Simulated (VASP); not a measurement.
# LiNbO3 (P1) in VASP: single point with PBE

Aim: the single point of LiNbO3 with PBE.

Program: VASP 6.6.1. These are calculated values, not measurements. Logs are shortened: lines on timing, memory, paths and dates and some standing lists are left out, and cuts for length are marked.

## Step 1: The cell of the first run

The typed cell holds 10 atoms: a = 5.550 Å, b = 5.550 Å, c = 5.550 Å, α = 55.75°, β = 55.75°, γ = 55.75°.

## Step 2: Single point, PBE (atom 1 (Li) moved +0.300 Å towards its neighbour atom 8 (O) at 2.084 Å)

Input file INCAR:

```
SYSTEM = LiNbO3
ALGO = Normal
EDIFF = 1E-6
ENCUT = 520
GGA = PE
ISIF = 2
ISMEAR = 0
LASPH = .True.
LCHARG = .False.
LREAL = .False.
LWAVE = .False.
NBANDS = 45
NELM = 60
PREC = Accurate
SIGMA = 0.05
```

Input file KPOINTS:

```
k-points
0
Gamma
  6 6 6
  0 0 0
```

Input file POSCAR:

```
LiNbO3
1.0
    2.5948427099      1.4981331371      4.6721811297
   -2.5948427099      1.4981331371      4.6721811297
    0.0000000000     -2.9962662741      4.6721811297
Li Nb O
2 2 6
Direct
    0.2729093746      0.2206320908      0.3289909233
    0.7816289705      0.7816289705      0.7816289705
    0.0004207091      0.0004207091      0.0004207091
    0.5004207091      0.5004207091      0.5004207091
    0.1105883052      0.3579662670      0.7210657481
    0.7210657481      0.1105883052      0.3579662670
    0.3579662670      0.7210657481      0.1105883052
    0.2210657481      0.8579662670      0.6105883052
    0.8579662670      0.6105883052      0.2210657481
    0.6105883052      0.2210657481      0.8579662670
```

Potentials or basis: VASP PAW PBE potentials, release 64 (Li_sv, Nb_sv, O).

Launch:

```sh
$ cat potpaw_PBE.64/Li_sv/POTCAR potpaw_PBE.64/Nb_sv/POTCAR potpaw_PBE.64/O/POTCAR > POTCAR
$ mpirun -np 1 vasp_std > vasp.out
```

OUTCAR:

```text
SYSTEM = LiNbO3
   EDIFF = 1E-6
   ENCUT = 520
   GGA = PE
   ISIF = 2
   ISMEAR = 0
   LASPH = .True.
   LREAL = .False.
   NELM = 60
   PREC = Accurate

 ion  position               nearest neighbor table
   1  0.273  0.221  0.329-   8 1.78  10 2.20   9 2.20   5 2.24   6 2.28
   2  0.782  0.782  0.782-   6 2.08   5 2.08   7 2.08   9 2.27  10 2.27   8 2.27
   3  0.000  0.000  0.000-   6 1.88   7 1.88   5 1.88   8 2.16  10 2.16   9 2.16
   4  0.500  0.500  0.500-  10 1.88   8 1.88   9 1.88   7 2.16   6 2.16   5 2.16
   5  0.111  0.358  0.721-   3 1.88   2 2.08   4 2.16   1 2.24
   6  0.721  0.111  0.358-   3 1.88   2 2.08   4 2.16   1 2.28
   7  0.358  0.721  0.111-   3 1.88   2 2.08   4 2.16
   8  0.221  0.858  0.611-   1 1.78   4 1.88   3 2.16   2 2.27
   9  0.858  0.611  0.221-   4 1.88   3 2.16   1 2.20   2 2.27
  10  0.611  0.221  0.858-   4 1.88   3 2.16   1 2.20   2 2.27

  LATTYP: Found a trigonal (rhomboedric) cell.
 ALAT       =     5.5503953097
 COS(alpha) =     0.5628764146

  Lattice vectors:

 A1 = (   2.5948427099,   1.4981331371,   4.6721811297)
 A2 = (  -2.5948427099,   1.4981331371,   4.6721811297)
 A3 = (   0.0000000000,  -2.9962662741,   4.6721811297)

Analysis of symmetry for initial positions (statically):
=====================================================================
 Subroutine PRICEL returns:
 Original cell was already a primitive cell.

 Routine SETGRP: Setting up the symmetry group for a
 trigonal (rhombohedral) supercell.

 Subroutine GETGRP returns: Found  1 space group operations
 (whereof  1 operations were pure point group operations)
 out of a pool of 12 trial point group operations.

The static configuration has the point symmetry C_1 .

Analysis of symmetry for dynamics (positions and initial velocities):
=====================================================================
 Subroutine PRICEL returns:
 Original cell was already a primitive cell.

 Routine SETGRP: Setting up the symmetry group for a
 trigonal (rhombohedral) supercell.

 Subroutine GETGRP returns: Found  1 space group operations
 (whereof  1 operations were pure point group operations)
 out of a pool of 12 trial point group operations.

The dynamic configuration has the point symmetry C_1 .

 Subroutine INISYM returns: Found  1 space group operations
 (whereof  1 operations are pure point group operations),
 and found     1 'primitive' translations

----------------------------------------------------------------------------------------

                                     Primitive cell

  volume of cell :     108.9764

  direct lattice vectors                    reciprocal lattice vectors
     2.594842710  1.498133137  4.672181130     0.192689907  0.111249570  0.071344266
    -2.594842710  1.498133137  4.672181130    -0.192689907  0.111249570  0.071344266
     0.000000000 -2.996266274  4.672181130     0.000000000 -0.222499139  0.071344266

  length of vectors
     5.550395310  5.550395310  5.550395310     0.233657594  0.233657594  0.233657594

  position of ions in fractional coordinates (direct lattice)
     0.272909375  0.220632091  0.328990923
     0.781628971  0.781628971  0.781628971
     0.000420709  0.000420709  0.000420709
     0.500420709  0.500420709  0.500420709
     0.110588305  0.357966267  0.721065748
     0.721065748  0.110588305  0.357966267
     0.357966267  0.721065748  0.110588305
     0.221065748  0.857966267  0.610588305
     0.857966267  0.610588305  0.221065748
     0.610588305  0.221065748  0.857966267

  ion indices of the primitive-cell ions
   primitive index   ion index
                 1           1
                 2           2
                 3           3
                 4           4
                 5           5
                 6           6
                 7           7
                 8           8
                 9           9
                10          10

----------------------------------------------------------------------------------------

 KPOINTS: k-points

Automatic generation of k-mesh.
 Grid dimensions read from file:
 generate k-points for:    6    6    6

 Generating k-lattice:

  Cartesian coordinates                     Fractional coordinates (reciprocal lattice)
     0.032114984  0.018541595  0.011890711     0.166666667 -0.000000000 -0.000000000
    -0.032114984  0.018541595  0.011890711    -0.000000000  0.166666667 -0.000000000
     0.000000000 -0.037083190  0.011890711    -0.000000000 -0.000000000  0.166666667

  Length of vectors
     0.038942932  0.038942932  0.038942932

  Shift w.r.t. Gamma in fractional coordinates (k-lattice)
     0.000000000  0.000000000  0.000000000

 Subroutine IBZKPT returns following result:
 ===========================================

 Found    112 irreducible k-points:

 Following reciprocal coordinates:
            Coordinates               Weight
  0.000000  0.000000  0.000000      1.000000
  0.166667 -0.000000 -0.000000      2.000000
 -0.000000  0.166667 -0.000000      2.000000
  0.000000  0.000000  0.166667      2.000000
  0.333333 -0.000000 -0.000000      2.000000
 -0.000000  0.333333 -0.000000      2.000000
[... 16 lines left out ...]
 -0.166667  0.500000  0.000000      2.000000
  0.166667  0.000000  0.500000      2.000000
 [... further k-points ...]
   k-points           NKPTS =    112   k-points in BZ     NKDIM =    112   number of bands    NBANDS=     45
   number of dos      NEDOS =    301   number of ions     NIONS =     10
   total plane-waves  NPLWV =  74088
   dimension x,y,z NGX =    42 NGY =   42 NGZ =   42
   dimension x,y,z NGXF=    84 NGYF=   84 NGZF=   84
   ions per type =               2   2   6
   NGX,Y,Z   is equivalent  to a cutoff of  12.58, 12.58, 12.58 a.u.
   NGXF,Y,Z  is equivalent  to a cutoff of  25.16, 25.16, 25.16 a.u.
 SYSTEM =  LiNbO3
   PREC   = accura    normal or accurate (medium, high low for compatibility)
   ISTART =      0    job   : 0-new  1-cont  2-samecut
   ICHARG =      2    charge: 1-file 2-atom 10-const
   ISPIN  =      1    spin polarized calculation?
   LNONCOLLINEAR =      F non collinear calculations
   LSORBIT =      F    spin-orbit coupling
   LASPH  =      T    aspherical Exc in radial PAW
   ENCUT  =  520.0 eV  38.22 Ry    6.18 a.u.  10.32 10.32 10.32*2*pi/ulx,y,z
   NELM   =     60;   NELMIN=  2; NELMDL= -5     # of ELM steps
   EDIFF  = 0.1E-05   stopping-criterion for ELM
   LREAL  =      F    real-space projection
   EDIFFG = 0.1E-04   stopping-criterion for IOM
   NSW    =      0    number of steps for IOM
   IBRION =     -1    ionic relax: 0-MD 1-quasi-New 2-CG
   NFREE  =      0    steps in history (QN), initial steepest desc. (CG)
   ISIF   =      2    stress and relaxation
   ISYM   =      2    0-nonsym 1-usesym 2-fastsym
   POTIM  = 0.5000    time-step for ionic-motion
   TEBEG  =    0.0;   TEEND  =   0.0 temperature during run
   PSTRESS=    0.0 pullay stress
   NELECT =      68.0000    total number of electrons
   NUPDOWN=      -1.0000    fix difference up-down
   EMIN   =  10.00;   EMAX   =-10.00  energy-range for DOS
   EFERMI =   0.00;   METHOD = LEGACY
   ISMEAR =     0;   SIGMA  =   0.05  broadening in eV -4-tet -1-fermi 0-gaus
   EFERMI_NEDOS =   21; number of points for ismear=-14 and -15
   IALGO  =     38    algorithm
   IMIX   =      4    mixing-type and parameters
     AMIX     =   0.40;   BMIX     =  1.00
     AMIX_MAG =   1.60;   BMIX_MAG =  1.00
  volume/ion in A,a.u.               =      10.90        73.54
  Fermi-wavevector in a.u.,A,eV,Ry     =   1.398944  2.643621 26.627206  1.957044
  Thomas-Fermi vector in A             =   2.522052
   LORBIT       =      0    0 simple, 1 ext, 2 COOP (PROOUT), +10 PAW based schemes
   GGA     = PE    functional components
   LHFCALC =     F    Hartree Fock is set to
   AEXX    =    0.0000 exact exchange contribution
   IVDW    =     0    specifies the selected vdW correction
   LEPSILON=     F    determine dielectric tensor
   LRPA    =     F    only Hartree local field effects (RPA)
 non-spin polarized calculation
 Gauss-broadening in eV      SIGMA  =   0.05
  energy-cutoff  :      520.00
  volume of cell :      108.98
 maximum number of plane-waves:      2964
 NGX is ok and might be reduce to    42
   NGX = 21   NGY = 21   NGZ = 21

 number of electron      67.9999998 magnetization

 Free energy of the ion-electron system (eV)
  ---------------------------------------------------
  ext. energy  EPLUGINS =         0.00000000
  ---------------------------------------------------
  free energy    TOTEN  =       -79.87888658 eV

  energy without entropy =      -79.87888658  energy(sigma->0) =      -79.87888658

 E-fermi :   3.7122     XC(G=0): -10.6616

 val. band max:        3.3495985478   @ k =   0.1667   0.1667   0.1667
 cond. band min:       6.8592230920   @ k =   0.5000  -0.0000  -0.3333
 fundamental gap:      3.5096245442
 Fermi energy:         3.7121853516

 k-point     1 :       0.0000    0.0000    0.0000
  band No.  band energies     occupation
      1     -50.9250      2.00000
      2     -50.8843      2.00000
      3     -39.3450      2.00000
      4     -39.3077      2.00000
      5     -27.2011      2.00000
      6     -27.1793      2.00000
[... 37 lines left out ...]
     44      13.0008      0.00000
     45      13.0496      0.00000

 k-point     2 :       0.1667   -0.0000   -0.0000
  band No.  band energies     occupation
      1     -50.9247      2.00000
      2     -50.8846      2.00000
      3     -39.3450      2.00000
      4     -39.3077      2.00000
      5     -27.1934      2.00000
      6     -27.1709      2.00000
[... 37 lines left out ...]
     44      12.9505      0.00000
     45      12.9674      0.00000

 k-point     3 :      -0.0000    0.1667   -0.0000
  band No.  band energies     occupation
      1     -50.9247      2.00000
      2     -50.8846      2.00000
      3     -39.3450      2.00000
      4     -39.3077      2.00000
      5     -27.1926      2.00000
      6     -27.1718      2.00000
[... 37 lines left out ...]
     44      12.9076      0.00000
     45      12.9966      0.00000

 k-point     4 :       0.0000    0.0000    0.1667
  band No.  band energies     occupation
      1     -50.9247      2.00000
      2     -50.8846      2.00000
      3     -39.3450      2.00000
      4     -39.3077      2.00000
      5     -27.1928      2.00000
      6     -27.1716      2.00000
[... 901 lines left out ...]
     44      12.6478      0.00000
     45      13.0600      0.00000

 k-point    23 :      -0.1667    0.5000    0.0000
  band No.  band energies     occupation
      1     -50.9239      2.00000
      2     -50.8853      2.00000
      3     -39.3450      2.00000
      4     -39.3077      2.00000
      5     -27.1718      2.00000
      6     -27.1499      2.00000
[... 37 lines left out ...]
     44      12.6316      0.00000
     45      13.0347      0.00000

 k-point    24 :       0.1667    0.0000    0.5000
  band No.  band energies     occupation
      1     -50.9239      2.00000
      2     -50.8853      2.00000
      3     -39.3450      2.00000
      4     -39.3077      2.00000
      5     -27.1753      2.00000
      6     -27.1474      2.00000
[... 37 lines left out ...]
     44      12.5948      0.00000
     45      12.9977      0.00000

 [... further k-points ...]

------------------------ aborting loop because EDIFF is reached ----------------------------------------

  FORCE on cell =-STRESS in cart. coord.  units (eV):
  Direction    XX          YY          ZZ          XY          YZ          ZX
  --------------------------------------------------------------------------------------
  -------------------------------------------------------------------------------------
  Total       -0.0698524      1.0856587     -0.1999951     -0.2837405      0.4388065     -0.6896208
  in kB       -1.0269745     15.9614206     -2.9403400     -4.1715700      6.4513600    -10.1388466
  external PRESSURE =       3.9980353 kB  Pullay stress =       0.0000000 kB

 VOLUME and BASIS-vectors are now :
 -----------------------------------------------------------------------------
  energy-cutoff  :      520.00
  volume of cell :      108.98
      direct lattice vectors                 reciprocal lattice vectors
     2.594842710  1.498133137  4.672181130     0.192689907  0.111249570  0.071344266
    -2.594842710  1.498133137  4.672181130    -0.192689907  0.111249570  0.071344266
     0.000000000 -2.996266274  4.672181130     0.000000000 -0.222499139  0.071344266

 POSITION                                       TOTAL-FORCE (eV/Angst)
 -----------------------------------------------------------------------------------
      0.13565     -0.24635      3.84302        -0.579119      1.156263      0.394823
      0.00000      0.00000     10.95574        -0.011143     -0.037716     -0.020893
      0.00000      0.00000      0.00590         0.221655     -0.451224      0.148792
      0.00000      0.00000      7.01417         0.423244      0.033032     -0.307912
     -0.64191     -1.45855      5.55812         0.047754      0.002357     -0.068174
      1.58409      0.17337      5.55812         0.016143     -0.062780      0.033307
     -0.94219      1.28518      5.55812        -0.191737      0.076103      0.149121
     -1.65266     -0.21295      7.89421         0.115188     -0.575240     -0.167035
      0.64191      1.53772      7.89421        -0.059686     -0.173862     -0.093196
      1.01075     -1.32477      7.89421         0.017701      0.033067     -0.068834
 -----------------------------------------------------------------------------------
    total drift:                                0.000159     -0.000333     -0.000116

  FREE ENERGIE OF THE ION-ELECTRON SYSTEM (eV)
  ---------------------------------------------------
  free  energy   TOTEN  =       -79.8788865816 eV

  energy  without entropy=      -79.8788865816  energy(sigma->0) =      -79.87888658
```

It took 26 min on 1 thread of Intel Xeon 8259CL, shared host; peak memory 0.55 GiB.

What came out:

```yaml
Free_energy: -79.8789 eV
Largest_force: 1.352 eV/Å
Band_gap_on_the_k_mesh: 3.51 eV (least direct gap 3.54 eV)
```

Forces on the atoms (eV/Å):
```
Li  -0.579  1.156  0.395
Li  -0.011 -0.038 -0.021
Nb   0.222 -0.451  0.149
Nb   0.423  0.033 -0.308
O    0.048  0.002 -0.068
O    0.016 -0.063  0.033
O   -0.192  0.076  0.149
O    0.115 -0.575 -0.167
O   -0.060 -0.174 -0.093
O    0.018  0.033 -0.069
```

Levels at points of the mesh, in eV from the valence-band top:
| k point | band 32 | band 33 | band 34 | band 35 | band 36 | band 37 |
| --- | --- | --- | --- | --- | --- | --- |
| (0.00, 0.00, 0.00) | -0.50 | -0.05 | -0.01 | 3.53 | 3.55 | 4.00 |
| (0.50, 0.00, 0.00) | -0.27 | -0.21 | -0.16 | 3.78 | 3.80 | 4.59 |
| (0.00, 0.50, 0.00) | -0.30 | -0.26 | -0.20 | 3.80 | 3.83 | 4.58 |
| (0.00, 0.00, 0.50) | -0.30 | -0.23 | -0.14 | 3.76 | 3.84 | 4.59 |
| (0.50, 0.50, 0.00) | -0.69 | -0.50 | -0.20 | 3.63 | 4.06 | 4.48 |
| (0.50, 0.00, 0.50) | -0.64 | -0.56 | -0.27 | 3.60 | 4.06 | 4.51 |
| (0.00, 0.50, 0.50) | -0.71 | -0.48 | -0.17 | 3.65 | 4.05 | 4.48 |
| (0.50, 0.50, 0.50) | -0.35 | -0.33 | -0.23 | 4.51 | 4.52 | 4.68 |

Caveat: the cell differs from its parent crystal (atom 1 (Li) moved +0.300 Å towards its neighbour atom 8 (O) at 2.084 Å); the cutoff is under 1.25 times the usual one of these potentials, so pressure, stress and relaxed cells hold a basis-set (Pulay) error; forces of over 1 eV/Å act on the atoms, so gaps and moduli don't describe the material at rest. A k mesh can miss the band edges.
